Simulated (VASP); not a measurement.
# Cu (P6_3/mmc) in VASP: further runs

Cu is run at these levels: PBEsol; tasks: relaxation of cell and atoms, single point.

Everything below comes from runs of VASP 6.6.1. Logs are shortened: lines on timing, memory, paths and dates and some standing lists are left out, and cuts for length are marked.

## Step 1: The cell of the first run

Symmetry: P6_3/mmc, No. 194, hexagonal system. The conventional cell has a = 2.531 Å, b = 2.531 Å, c = 8.262 Å, α = 90.00°, β = 90.00°, γ = 120.00°. Cu (site symmetry -3m) has 12 Cu at 2.53 Å within 3.3 Å. Cu (site symmetry -6m2) has 12 Cu at 2.53 Å within 3.3 Å.

This isn't the form of Cu at room conditions, which is fcc.

## Step 2: Relaxation of cell and atoms, PBEsol

File INCAR:

```
SYSTEM = Cu
PREC = Accurate
ENCUT = 600
EDIFF = 1E-7
ISMEAR = 0
SIGMA = 0.1
LREAL = .False.
LASPH = .True.
NELM = 80
ALGO = Fast
ISIF = 3
LWAVE = .False.
LCHARG = .False.
GGA = PS
IBRION = 2
NSW = 100
EDIFFG = -0.005
```

File KPOINTS:

```
regular mesh
0
Gamma
  18 18 6
  0 0 0
```

File POSCAR:

```
Cu
1.0
    2.5307640267      0.0000000000      0.0000000000
   -1.2653820134      2.1917059381      0.0000000000
    0.0000000000      0.0000000000      8.2618150800
Cu
4
Direct
    0.0000000000      0.0000000000      0.0000000000
    0.3333333300      0.6666666700      0.2500000000
    0.0000000000      0.0000000000      0.5000000000
    0.6666666700      0.3333333300      0.7500000000
```

Potentials or basis: VASP PAW PBE potentials, release 64 (Cu).

Started as:

```sh
> cat potpaw_PBE.64/Cu/POTCAR > POTCAR
> mpirun -np 1 vasp_std > vasp.out
```

OUTCAR:

```text
SYSTEM = Cu
   PREC = Accurate
   ENCUT = 600
   EDIFF = 1E-7
   ISMEAR = 0
   LREAL = .False.
   LASPH = .True.
   NELM = 80
   ISIF = 3
   GGA = PS
   IBRION = 2
   NSW = 100
   EDIFFG = -0.005

 ion  position               nearest neighbor table
   1  0.000  0.000  0.000-   2 2.53   4 2.53   4 2.53   2 2.53   4 2.53   2 2.53
   2  0.333  0.667  0.250-   1 2.53   3 2.53   1 2.53   3 2.53   1 2.53   3 2.53
   3  0.000  0.000  0.500-   2 2.53   4 2.53   4 2.53   2 2.53   4 2.53   2 2.53
   4  0.667  0.333  0.750-   1 2.53   3 2.53   1 2.53   3 2.53   1 2.53   3 2.53

  LATTYP: Found a hexagonal cell.
 ALAT       =     2.5307640267
 C/A-ratio  =     3.2645537051

  Lattice vectors:

 A1 = (   2.5307640267,   0.0000000000,   0.0000000000)
 A2 = (  -1.2653820134,   2.1917059381,   0.0000000000)
 A3 = (   0.0000000000,   0.0000000000,   8.2618150800)

Analysis of symmetry for initial positions (statically):
=====================================================================
 Subroutine PRICEL returns:
 Original cell was already a primitive cell.

 Routine SETGRP: Setting up the symmetry group for a
 hexagonal supercell.

 Subroutine GETGRP returns: Found 24 space group operations
 (whereof 12 operations were pure point group operations)
 out of a pool of 24 trial point group operations.

The static configuration has the point symmetry D_3d.
 The point group associated with its full space group is D_6h.

Analysis of symmetry for dynamics (positions and initial velocities):
=====================================================================
 Subroutine PRICEL returns:
 Original cell was already a primitive cell.

 Routine SETGRP: Setting up the symmetry group for a
 hexagonal supercell.

 Subroutine GETGRP returns: Found 24 space group operations
 (whereof 12 operations were pure point group operations)
 out of a pool of 24 trial point group operations.

The dynamic configuration has the point symmetry D_3d.
 The point group associated with its full space group is D_6h.

 Subroutine INISYM returns: Found 24 space group operations
 (whereof 12 operations are pure point group operations),
 and found     1 'primitive' translations

----------------------------------------------------------------------------------------

                                     Primitive cell

  volume of cell :      45.8257

  direct lattice vectors                    reciprocal lattice vectors
     2.530764027  0.000000000  0.000000000     0.395137591  0.228132794  0.000000000
    -1.265382013  2.191705938  0.000000000     0.000000000  0.456265589  0.000000000
     0.000000000  0.000000000  8.261815080     0.000000000  0.000000000  0.121038778

  length of vectors
     2.530764027  2.530764027  8.261815080     0.456265589  0.456265589  0.121038778

  position of ions in fractional coordinates (direct lattice)
     0.000000000  0.000000000  0.000000000
     0.333333330  0.666666670  0.250000000
     0.000000000  0.000000000  0.500000000
     0.666666670  0.333333330  0.750000000

  ion indices of the primitive-cell ions
   primitive index   ion index
                 1           1
                 2           2
                 3           3
                 4           4

----------------------------------------------------------------------------------------

 KPOINTS: regular mesh

Automatic generation of k-mesh.
 Grid dimensions read from file:
 generate k-points for:   18   18    6

 Generating k-lattice:

  Cartesian coordinates                     Fractional coordinates (reciprocal lattice)
     0.021952088  0.012674044  0.000000000     0.055555556  0.000000000  0.000000000
     0.000000000  0.025348088  0.000000000     0.000000000  0.055555556  0.000000000
     0.000000000  0.000000000  0.020173130     0.000000000  0.000000000  0.166666667

  Length of vectors
     0.025348088  0.025348088  0.020173130

  Shift w.r.t. Gamma in fractional coordinates (k-lattice)
     0.000000000  0.000000000  0.000000000

 Subroutine IBZKPT returns following result:
 ===========================================

 Found    148 irreducible k-points:

 Following reciprocal coordinates:
            Coordinates               Weight
  0.000000  0.000000  0.000000      1.000000
  0.055556 -0.000000  0.000000      6.000000
  0.111111 -0.000000  0.000000      6.000000
  0.166667 -0.000000  0.000000      6.000000
  0.222222 -0.000000  0.000000      6.000000
  0.277778 -0.000000  0.000000      6.000000
[... 16 lines left out ...]
  0.333333  0.111111  0.000000     12.000000
  0.388889  0.111111  0.000000     12.000000
 [... further k-points ...]
   k-points           NKPTS =    148   k-points in BZ     NKDIM =    148   number of bands    NBANDS=     26
   number of dos      NEDOS =    301   number of ions     NIONS =      4
   total plane-waves  NPLWV =  28000
   dimension x,y,z NGX =    20 NGY =   20 NGZ =   70
   dimension x,y,z NGXF=    40 NGYF=   40 NGZF=  140
   ions per type =               4
   NGX,Y,Z   is equivalent  to a cutoff of  13.14, 13.14, 14.09 a.u.
   NGXF,Y,Z  is equivalent  to a cutoff of  26.28, 26.28, 28.17 a.u.
 SYSTEM =  Cu
   PREC   = accura    normal or accurate (medium, high low for compatibility)
   ISTART =      0    job   : 0-new  1-cont  2-samecut
   ICHARG =      2    charge: 1-file 2-atom 10-const
   ISPIN  =      1    spin polarized calculation?
   LNONCOLLINEAR =      F non collinear calculations
   LSORBIT =      F    spin-orbit coupling
   LASPH  =      T    aspherical Exc in radial PAW
   ENCUT  =  600.0 eV  44.10 Ry    6.64 a.u.   5.05  5.05 16.50*2*pi/ulx,y,z
   NELM   =     80;   NELMIN=  2; NELMDL= -5     # of ELM steps
   EDIFF  = 0.1E-06   stopping-criterion for ELM
   LREAL  =      F    real-space projection
   EDIFFG = -.5E-02   stopping-criterion for IOM
   NSW    =    100    number of steps for IOM
   IBRION =      2    ionic relax: 0-MD 1-quasi-New 2-CG
   NFREE  =      1    steps in history (QN), initial steepest desc. (CG)
   ISIF   =      3    stress and relaxation
   ISYM   =      2    0-nonsym 1-usesym 2-fastsym
   POTIM  = 0.5000    time-step for ionic-motion
   TEBEG  =    0.0;   TEEND  =   0.0 temperature during run
   PSTRESS=    0.0 pullay stress
   NELECT =      44.0000    total number of electrons
   NUPDOWN=      -1.0000    fix difference up-down
   EMIN   =  10.00;   EMAX   =-10.00  energy-range for DOS
   EFERMI =   0.00;   METHOD = LEGACY
   ISMEAR =     0;   SIGMA  =   0.10  broadening in eV -4-tet -1-fermi 0-gaus
   EFERMI_NEDOS =   21; number of points for ismear=-14 and -15
   IALGO  =     68    algorithm
   IMIX   =      4    mixing-type and parameters
     AMIX     =   0.40;   BMIX     =  1.00
     AMIX_MAG =   1.60;   BMIX_MAG =  1.00
  volume/ion in A,a.u.               =      11.46        77.31
  Fermi-wavevector in a.u.,A,eV,Ry     =   1.615062  3.052025 35.489789  2.608426
  Thomas-Fermi vector in A             =   2.709870
   LORBIT       =      0    0 simple, 1 ext, 2 COOP (PROOUT), +10 PAW based schemes
   GGA     = PS    functional components
   LHFCALC =     F    Hartree Fock is set to
   AEXX    =    0.0000 exact exchange contribution
   IVDW    =     0    specifies the selected vdW correction
   LEPSILON=     F    determine dielectric tensor
   LRPA    =     F    only Hartree local field effects (RPA)
 conjugate gradient relaxation of ions
 non-spin polarized calculation
 RMM-DIIS sequential band-by-band and
 Gauss-broadening in eV      SIGMA  =   0.10
  energy-cutoff  :      600.00
  volume of cell :       45.83
 maximum number of plane-waves:      1551
   NGX = 11   NGY = 11   NGZ = 33

--------------------------------------- Ionic step        1  -------------------------------------------

 number of electron      44.0000004 magnetization

 Free energy of the ion-electron system (eV)
  ---------------------------------------------------
  ext. energy  EPLUGINS =         0.00000000
  ---------------------------------------------------
  free energy    TOTEN  =       -17.21651879 eV

  energy without entropy =      -17.20932466  energy(sigma->0) =      -17.21292172

------------------------ aborting loop because EDIFF is reached ----------------------------------------

  FORCE on cell =-STRESS in cart. coord.  units (eV):
  Direction    XX          YY          ZZ          XY          YZ          ZX
  --------------------------------------------------------------------------------------
  -------------------------------------------------------------------------------------
  Total       -0.3456487     -0.3456487     -0.3030693      0.0000000     -0.0000000      0.0000000
  in kB      -12.0847073    -12.0847073    -10.5960285      0.0000000     -0.0000000      0.0000000
  external PRESSURE =     -11.5884810 kB  Pullay stress =       0.0000000 kB

 VOLUME and BASIS-vectors are now :
 -----------------------------------------------------------------------------
  energy-cutoff  :      600.00
  volume of cell :       45.83
      direct lattice vectors                 reciprocal lattice vectors
     2.530764027  0.000000000  0.000000000     0.395137591  0.228132794  0.000000000
    -1.265382013  2.191705938  0.000000000     0.000000000  0.456265589  0.000000000
     0.000000000  0.000000000  8.261815080     0.000000000  0.000000000  0.121038778
[... 191 lines left out ...]
 POSITION                                       TOTAL-FORCE (eV/Angst)
 -----------------------------------------------------------------------------------
     -1.26215      2.18611      8.24566         0.000000      0.000000      0.000000
     -0.00000      1.45741      2.06142        -0.000000      0.000000      0.000000
     -0.00000     -0.00000      4.12283         0.000000     -0.000000      0.000000
      1.26215      0.72870      6.18425        -0.000000     -0.000000     -0.000000
 -----------------------------------------------------------------------------------
    total drift:                               -0.000000      0.000000      0.000000

  FREE ENERGIE OF THE ION-ELECTRON SYSTEM (eV)
  ---------------------------------------------------
  free  energy   TOTEN  =       -17.2177525638 eV

  energy  without entropy=      -17.2105554807  energy(sigma->0) =      -17.21415402

--------------------------------------- Ionic step        7  -------------------------------------------

 number of electron      44.0000008 magnetization

 Free energy of the ion-electron system (eV)
  ---------------------------------------------------
  ext. energy  EPLUGINS =         0.00000000
  ---------------------------------------------------
  free energy    TOTEN  =       -17.21775393 eV

  energy without entropy =      -17.21055344  energy(sigma->0) =      -17.21415368

 E-fermi :   7.8182     XC(G=0): -13.1281

 val. band max:        7.8005222372   @ k =   0.2222   0.1111   0.3333
 cond. band min:       7.8287096045   @ k =   0.2778   0.1667   0.0000
 fundamental gap:      0.0281873673
 Fermi energy:         7.8181506463

 k-point     1 :       0.0000    0.0000    0.0000
  band No.  band energies     occupation
      1      -1.8064      2.00000
      2       0.3641      2.00000
      3       0.3722      2.00000
      4       2.5625      2.00000
      5       4.4579      2.00000
      6       4.4618      2.00000
[... 18 lines left out ...]
     25      11.7974      0.00000
     26      20.5968      0.00000
[... 644 lines left out ...]
      4       3.3860      2.00000
      5       3.7186      2.00000
      6       3.7404      2.00000
[... 18 lines left out ...]
     25      13.3858      0.00000
     26      13.4477      0.00000

 [... further k-points ...]

------------------------ aborting loop because EDIFF is reached ----------------------------------------

  FORCE on cell =-STRESS in cart. coord.  units (eV):
  Direction    XX          YY          ZZ          XY          YZ          ZX
  --------------------------------------------------------------------------------------
  -------------------------------------------------------------------------------------
  Total       -0.0180012     -0.0180012     -0.0113871      0.0000000     -0.0000000      0.0000000
  in kB       -0.6338511     -0.6338511     -0.4009583      0.0000000     -0.0000000      0.0000000
  external PRESSURE =      -0.5562202 kB  Pullay stress =       0.0000000 kB

 VOLUME and BASIS-vectors are now :
 -----------------------------------------------------------------------------
  energy-cutoff  :      600.00
  volume of cell :       45.50
      direct lattice vectors                 reciprocal lattice vectors
     2.524134274  0.000000000  0.000000000     0.396175437  0.228731995  0.000000000
    -1.262067137  2.185964403  0.000000000    -0.000000000  0.457463991  0.000000000
    -0.000000000 -0.000000000  8.246513391    -0.000000000 -0.000000000  0.121263369

 POSITION                                       TOTAL-FORCE (eV/Angst)
 -----------------------------------------------------------------------------------
      2.52413      0.00000      0.00000         0.000000      0.000000      0.000000
     -0.00000      1.45731      2.06163         0.000000      0.000000      0.000000
      2.52413      0.00000      4.12326         0.000000     -0.000000      0.000000
      1.26207      0.72865      6.18489        -0.000000     -0.000000     -0.000000
 -----------------------------------------------------------------------------------
    total drift:                               -0.000000      0.000000     -0.000000

  FREE ENERGIE OF THE ION-ELECTRON SYSTEM (eV)
  ---------------------------------------------------
  free  energy   TOTEN  =       -17.2177539315 eV

  energy  without entropy=      -17.2105534369  energy(sigma->0) =      -17.21415368

 reached required accuracy - stopping structural energy minimisation
```

It took 7.1 min on 1 thread of Intel Xeon 6975P-C (Granite Rapids), shared host; peak memory 0.28 GiB.

What came out:

```yaml
Free_energy: -17.2178 eV
Relaxed_volume: 11.38 Å³/atom
Relaxed_cell: a = 2.524 Å, b = 2.524 Å, c = 8.247 Å, α = 90.00°, β = 90.00°, γ = 120.00°
Space_group_after_relaxing_to_0.1_Å: P6_3/mmc (No. 194)
Energy_gained_by_relaxing: 0.3 meV/atom
Ionic_steps: 7
Pressure_after_relaxing: -0.1 GPa
Band_gap_on_the_k_mesh: zero (bands 22 and 23 overlap by 5.24 eV)
```

The path:
```csv
step,energy change (eV),largest force (eV/Å),pressure (GPa),volume (Å³)
1,0.0000,0.0000,-1.16,45.83
2,-0.0007,0.0000,0.86,45.28
3,-0.0012,0.0000,0.04,45.49
4,-0.0012,0.0000,0.01,45.50
5,-0.0012,0.0000,-0.09,45.51
6,-0.0012,0.0000,-0.07,45.50
7,-0.0012,0.0000,-0.06,45.50
```

Final structure:
```yaml
crystal:
  lattice:
    - [2.52413, 0.00000, 0.00000]
    - [-1.26207, 2.18596, 0.00000]
    - [0.00000, 0.00000, 8.24651]
  atoms:
    - { symbol: Cu, position: [0.00000, 0.00000, 0.00000] }
    - { symbol: Cu, position: [0.33333, 0.66667, 0.25000] }
    - { symbol: Cu, position: [0.00000, 0.00000, 0.50000] }
    - { symbol: Cu, position: [0.66667, 0.33333, 0.75000] }
```

Levels at points of the mesh, in eV from the Fermi level:
| k point | band 18 | band 19 | band 20 | band 21 | band 22 | band 23 | band 24 | band 25 | band 26 |
| --- | --- | --- | --- | --- | --- | --- | --- | --- | --- |
| (0.00, 0.00, 0.00) | -2.12 | -2.12 | -1.95 | -1.95 | -1.65 | -1.65 | -1.10 | 3.98 | 12.78 |
| (0.50, 0.00, 0.00) | -1.51 | -1.50 | -1.49 | -0.66 | 0.38 | 1.03 | 1.61 | 4.81 | 4.82 |
| (0.00, 0.00, 0.50) | -2.25 | -2.25 | -2.25 | -1.77 | -1.77 | -1.77 | -1.77 | 7.13 | 7.13 |
| (0.50, 0.00, 0.50) | -1.59 | -1.51 | -1.51 | 0.06 | 0.06 | 1.40 | 1.40 | 5.30 | 5.30 |

Caveat: the PAW data sets were made with another functional, which shifts forces and pressure a little.

## Step 3: Single point, PBEsol

This run uses another cell than the first one, of 10.51 Å³/atom.

File INCAR:

```
SYSTEM = Cu
  PREC = Accurate
  ENCUT = 820
  EDIFF = 1E-6
  ISMEAR = 0
  SIGMA = 0.1
  LREAL = .False.
  LASPH = .True.
  NELM = 120
  ALGO = Normal
  ISIF = 2
  LWAVE = .False.
  LCHARG = .False.
  GGA = PS
  NBANDS = 46
  GGA_COMPAT = .False.
```

KPOINTS is that of step 2.

File POSCAR:

```
Cu
1.0
    2.4578634100      0.0000000000      0.0000000000
   -1.2289317050      2.1285721521      0.0000000000
    0.0000000000      0.0000000000      8.0349548498
Cu
4
Direct
    0.0000000000      0.0000000000      0.0000000000
    0.3333333333      0.6666666667      0.2500000000
    0.0000000000      0.0000000000      0.5000000000
    0.6666666667      0.3333333333      0.7500000000
```

Potentials or basis: VASP PAW PBE potentials, release 64 (Cu_sv_GW).

Started as:

```sh
> cat potpaw_PBE.64/Cu_sv_GW/POTCAR > POTCAR
> mpirun -np 1 vasp_std > vasp.out
```

Wall time 13 min (1 thread of Intel Xeon Platinum 8259CL at 2.50GHz (Skylake/Cascade Lake), shared host); peak memory 0.55 GiB.

It converged, with:

- Free energy: -17.3905 eV
- Pressure: 12.9 GPa
- Band gap on the k mesh: zero (bands 38 and 39 overlap by 5.45 eV)

Levels at points of the mesh, in eV from the Fermi level:
| k point | band 34 | band 35 | band 36 | band 37 | band 38 | band 39 | band 40 | band 41 | band 42 | band 43 |
| --- | --- | --- | --- | --- | --- | --- | --- | --- | --- | --- |
| (0.00, 0.00, 0.00) | -2.24 | -2.24 | -2.05 | -2.05 | -1.70 | -1.70 | -1.42 | 4.38 | 13.42 | 13.42 |
| (0.50, 0.00, 0.00) | -1.54 | -1.54 | -1.52 | -0.89 | 0.19 | 1.09 | 1.68 | 5.23 | 5.24 | 9.09 |
| (0.00, 0.00, 0.50) | -2.39 | -2.39 | -2.39 | -1.85 | -1.85 | -1.85 | -1.85 | 7.58 | 7.58 | 20.06 |
| (0.50, 0.00, 0.50) | -1.64 | -1.55 | -1.55 | 0.01 | 0.01 | 1.44 | 1.44 | 5.67 | 5.67 | 7.67 |

Caveat: the cell stands under pressure; the PAW data sets were made with another functional, which shifts forces and pressure a little.

The gap in the log of VASP goes by the Fermi energy; the results here count the filled bands.